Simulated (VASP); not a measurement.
# TiC3 (P6/mmm) in VASP: single point with PBE

Aim: the single point of TiC3 with PBE.

Program: VASP 6.6.1. These are calculated values, not measurements. Logs are shortened: lines on timing, memory, paths and dates and some standing lists are left out, and cuts for length are marked.

## Step 1: The cell of the first run

It takes space group P6/mmm (No. 191, hexagonal). Conventional cell: a = 4.487 Å, b = 4.487 Å, c = 3.765 Å, α = 90.00°, β = 90.00°, γ = 120.00°. Ti (site symmetry -6m2) has 12 C at 2.41 Å and 3 Ti at 2.59 Å within 3.2 Å. Within 2.0 Å of C (site symmetry m2m) lie 3 C at 1.49 to 1.51 Å.

## Step 2: Single point, PBE (atoms taken out)

Input file INCAR:

```
ALGO = Normal ; EDIFF = 1E-6
ENCUT = 600 ; GGA = PE
GGA_COMPAT = False ; ISIF = 2
ISMEAR = 0 ; LASPH = True
LCHARG = False ; LREAL = False
LWAVE = False ; NBANDS = 34
NELM = 120 ; PREC = Accurate
SIGMA = 0.1
```

Input file KPOINTS:

```
k-points
0
Gamma
  6 6 4
```

Input file POSCAR:

```
TiC3
1.0
    4.4866353771      0.0000000000      0.0000000000
   -2.2433176886      3.8855402141      0.0000000000
    0.0000000000      0.0000000000      3.7650211462
Ti C
2 6
Direct
    0.3333333333      0.6666666667      0.0000000000
    0.6666666667      0.3333333333      0.0000000000
    0.6677359451      0.0000000000      0.5000000000
    0.6677359451      0.6677359451      0.5000000000
    0.0000000000      0.3322640549      0.5000000000
    0.3322640549      0.3322640549      0.5000000000
    0.3322640549      0.0000000000      0.5000000000
    0.0000000000      0.6677359451      0.5000000000
```

Potentials or basis: VASP PAW PBE potentials, release 64 (Ti_sv, C).

Command:

```console
> cat potpaw_PBE.64/Ti_sv/POTCAR potpaw_PBE.64/C/POTCAR > POTCAR
> mpirun -np 1 vasp_std > vasp.out
```

OUTCAR:

```text
EDIFF = 1E-6
   ENCUT = 600
   GGA = PE
   ISIF = 2
   ISMEAR = 0
   LASPH = True
   LREAL = False
   NELM = 120
   PREC = Accurate

 ion  position               nearest neighbor table
   1  0.333  0.667  0.000-   8 2.41   8 2.41   7 2.41   7 2.41   3 2.41   3 2.41   5 2.41   5 2.41
                             4 2.41   4 2.41   6 2.41   6 2.41   2 2.59   2 2.59   2 2.59
   2  0.667  0.333  0.000-   5 2.41   5 2.41   3 2.41   3 2.41   7 2.41   7 2.41   8 2.41   8 2.41
                             6 2.41   6 2.41   4 2.41   4 2.41   1 2.59   1 2.59   1 2.59
   3  0.668  0.000  0.500-   5 1.49   4 1.49   7 1.51   2 2.41   2 2.41   1 2.41   1 2.41
   4  0.668  0.668  0.500-   8 1.49   3 1.49   6 1.51   1 2.41   1 2.41   2 2.41   2 2.41
   5  0.000  0.332  0.500-   3 1.49   6 1.49   8 1.51   2 2.41   2 2.41   1 2.41   1 2.41
   6  0.332  0.332  0.500-   5 1.49   7 1.49   4 1.51   2 2.41   2 2.41   1 2.41   1 2.41
   7  0.332  0.000  0.500-   8 1.49   6 1.49   3 1.51   1 2.41   1 2.41   2 2.41   2 2.41
   8  0.000  0.668  0.500-   7 1.49   4 1.49   5 1.51   1 2.41   1 2.41   2 2.41   2 2.41

  LATTYP: Found a hexagonal cell.
 ALAT       =     4.4866353771
 C/A-ratio  =     0.8391636114

  Lattice vectors:

 A1 = (   4.4866353771,   0.0000000000,   0.0000000000)
 A2 = (  -2.2433176886,   3.8855402141,   0.0000000000)
 A3 = (   0.0000000000,   0.0000000000,   3.7650211462)

Analysis of symmetry for initial positions (statically):
=====================================================================
 Subroutine PRICEL returns:
 Original cell was already a primitive cell.

 Routine SETGRP: Setting up the symmetry group for a
 hexagonal supercell.

 Subroutine GETGRP returns: Found 24 space group operations
 (whereof 24 operations were pure point group operations)
 out of a pool of 24 trial point group operations.

The static configuration has the point symmetry D_6h.

Analysis of symmetry for dynamics (positions and initial velocities):
=====================================================================
 Subroutine PRICEL returns:
 Original cell was already a primitive cell.

 Routine SETGRP: Setting up the symmetry group for a
 hexagonal supercell.

 Subroutine GETGRP returns: Found 24 space group operations
 (whereof 24 operations were pure point group operations)
 out of a pool of 24 trial point group operations.

The dynamic configuration has the point symmetry D_6h.
[... 110 lines left out ...]
   NSW    =      0    number of steps for IOM
   IBRION =     -1    ionic relax: 0-MD 1-quasi-New 2-CG
   NFREE  =      0    steps in history (QN), initial steepest desc. (CG)
   ISIF   =      2    stress and relaxation
   ISYM   =      2    0-nonsym 1-usesym 2-fastsym
   POTIM  = 0.5000    time-step for ionic-motion
   TEBEG  =    0.0;   TEEND  =   0.0 temperature during run
   PSTRESS=    0.0 pullay stress
   NELECT =      48.0000    total number of electrons
   NUPDOWN=      -1.0000    fix difference up-down
   EMIN   =  10.00;   EMAX   =-10.00  energy-range for DOS
   EFERMI =   0.00;   METHOD = LEGACY
   ISMEAR =     0;   SIGMA  =   0.10  broadening in eV -4-tet -1-fermi 0-gaus
   EFERMI_NEDOS =   21; number of points for ismear=-14 and -15
   IALGO  =     38    algorithm
   IMIX   =      4    mixing-type and parameters
     AMIX     =   0.40;   BMIX     =  1.00
     AMIX_MAG =   1.60;   BMIX_MAG =  1.00
  volume/ion in A,a.u.               =       8.20        55.37
  Fermi-wavevector in a.u.,A,eV,Ry     =   1.474943  2.787239 29.598906  2.175458
  Thomas-Fermi vector in A             =   2.589653
   LORBIT       =      0    0 simple, 1 ext, 2 COOP (PROOUT), +10 PAW based schemes
   GGA     = PE    functional components
   LHFCALC =     F    Hartree Fock is set to
   AEXX    =    0.0000 exact exchange contribution
   IVDW    =     0    specifies the selected vdW correction
   LEPSILON=     F    determine dielectric tensor
   LRPA    =     F    only Hartree local field effects (RPA)
 non-spin polarized calculation
 Gauss-broadening in eV      SIGMA  =   0.10
  energy-cutoff  :      600.00
  volume of cell :       65.64
 maximum number of plane-waves:      2205
 NGX is ok and might be reduce to    36

 number of electron      48.0000011 magnetization

 Free energy of the ion-electron system (eV)
  ---------------------------------------------------
  ext. energy  EPLUGINS =         0.00000000
  ---------------------------------------------------
  free energy    TOTEN  =       -68.35577207 eV

  energy without entropy =      -68.33040538  energy(sigma->0) =      -68.34308872

 E-fermi :  11.2021     XC(G=0): -12.5109

 val. band max:       11.1958853978   @ k =   0.5000   0.0000   0.5000
 cond. band min:      11.2125587496   @ k =   0.3333   0.3333   0.0000
 fundamental gap:      0.0166733519
 Fermi energy:        11.2021196335

 k-point     1 :       0.0000    0.0000    0.0000
  band No.  band energies     occupation
      1     -46.0996      2.00000
      2     -45.8683      2.00000
      3     -22.6749      2.00000
      4     -22.6749      2.00000
      5     -22.6056      2.00000
      6     -22.3687      2.00000
[... 766 lines left out ...]
     33      14.8647      0.00000
     34      15.1324      0.00000

------------------------ aborting loop because EDIFF is reached ----------------------------------------

  FORCE on cell =-STRESS in cart. coord.  units (eV):
  Direction    XX          YY          ZZ          XY          YZ          ZX
  --------------------------------------------------------------------------------------
  -------------------------------------------------------------------------------------
  Total       -0.1522093     -0.1522093     -0.2872178      0.0000000      0.0000000      0.0000000
  in kB       -3.7154557     -3.7154557     -7.0110386      0.0000000      0.0000000      0.0000000
  external PRESSURE =      -4.8139833 kB  Pullay stress =       0.0000000 kB

 VOLUME and BASIS-vectors are now :
 -----------------------------------------------------------------------------
  energy-cutoff  :      600.00
  volume of cell :       65.64
      direct lattice vectors                 reciprocal lattice vectors
     4.486635377  0.000000000  0.000000000     0.222884170  0.128682235  0.000000000
    -2.243317689  3.885540214  0.000000000     0.000000000  0.257364471  0.000000000
     0.000000000  0.000000000  3.765021146     0.000000000  0.000000000  0.265602758

 POSITION                                       TOTAL-FORCE (eV/Angst)
 -----------------------------------------------------------------------------------
     -0.00000      2.59036      0.00000         0.000000      0.000000      0.000000
      2.24332      1.29518      0.00000         0.000000     -0.000000      0.000000
      2.99589      0.00000      1.88251         0.050513     -0.000000      0.000000
      1.49794      2.59451      1.88251         0.025256      0.043745     -0.000000
     -0.74537      1.29103      1.88251         0.025256     -0.043745     -0.000000
      0.74537      1.29103      1.88251        -0.025256     -0.043745      0.000000
      1.49075      0.00000      1.88251        -0.050513      0.000000     -0.000000
     -1.49794      2.59451      1.88251        -0.025256      0.043745     -0.000000
 -----------------------------------------------------------------------------------
    total drift:                                0.000000      0.000000      0.000000

  FREE ENERGIE OF THE ION-ELECTRON SYSTEM (eV)
  ---------------------------------------------------
  free  energy   TOTEN  =       -68.3557720717 eV

  energy  without entropy=      -68.3304053769  energy(sigma->0) =      -68.34308872
```

OSZICAR:

```text
N       E                     dE             d eps       ncg     rms          rms(c)
DAV:   1     0.599056567892E+03    0.59906E+03   -0.25254E+04  1444   0.180E+03
DAV:   2     0.743084625049E+01   -0.59163E+03   -0.55747E+03  1478   0.518E+02
DAV:   3    -0.678872787190E+02   -0.75318E+02   -0.71630E+02  2066   0.165E+02
DAV:   4    -0.742390017327E+02   -0.63517E+01   -0.62092E+01  2166   0.417E+01
DAV:   5    -0.745271945761E+02   -0.28819E+00   -0.28776E+00  2144   0.742E+00    0.202E+01
DAV:   6    -0.696346650270E+02    0.48925E+01   -0.46782E+01  2130   0.441E+01    0.985E+00
DAV:   7    -0.683740131491E+02    0.12607E+01   -0.99911E+00  1994   0.238E+01    0.682E+00
DAV:   8    -0.683490684385E+02    0.24945E-01   -0.49967E-01  1748   0.411E+00    0.234E+00
DAV:   9    -0.683552859886E+02   -0.62176E-02   -0.68706E-02  2094   0.135E+00    0.344E-01
DAV:  10    -0.683554882463E+02   -0.20226E-03   -0.42961E-03  2166   0.384E-01    0.149E-01
DAV:  11    -0.683557797115E+02   -0.29147E-03   -0.56212E-04  1984   0.187E-01    0.791E-02
DAV:  12    -0.683557661947E+02    0.13517E-04   -0.16524E-04  1886   0.104E-01    0.824E-03
DAV:  13    -0.683557712412E+02   -0.50465E-05   -0.12639E-05  1828   0.233E-02    0.508E-03
DAV:  14    -0.683557720717E+02   -0.83046E-06   -0.14869E-06  1462   0.695E-03
   1 F= -.68355772E+02 E0= -.68343089E+02  d E =-.253667E-01
```

It took 62 s on 1 thread of Intel Xeon 8481C, shared host; peak memory 0.21 GiB.

Results:

```
Free energy            : -68.3558 eV
Pressure               : -0.5 GPa
Largest force          : 0.051 eV/Å
Band gap on the k mesh : zero (bands 24 and 25 overlap by 1.53 eV)
```

Forces in eV/Å, atoms in the order of the input:
```
Ti   0.000  0.000  0.000
Ti   0.000  0.000  0.000
C    0.051  0.000  0.000
C    0.025  0.044  0.000
C    0.025 -0.044  0.000
C   -0.025 -0.044  0.000
C   -0.051  0.000  0.000
C   -0.025  0.044  0.000
```

Stress tensor (GPa, compression positive):
```
-0.37  0.00  0.00
 0.00 -0.37  0.00
 0.00  0.00 -0.70
```

Caveat: the k points lie up to 0.42 Å⁻¹ apart, too coarse for converged energies and pressures of a metal; the cell differs from its parent crystal (atoms taken out).
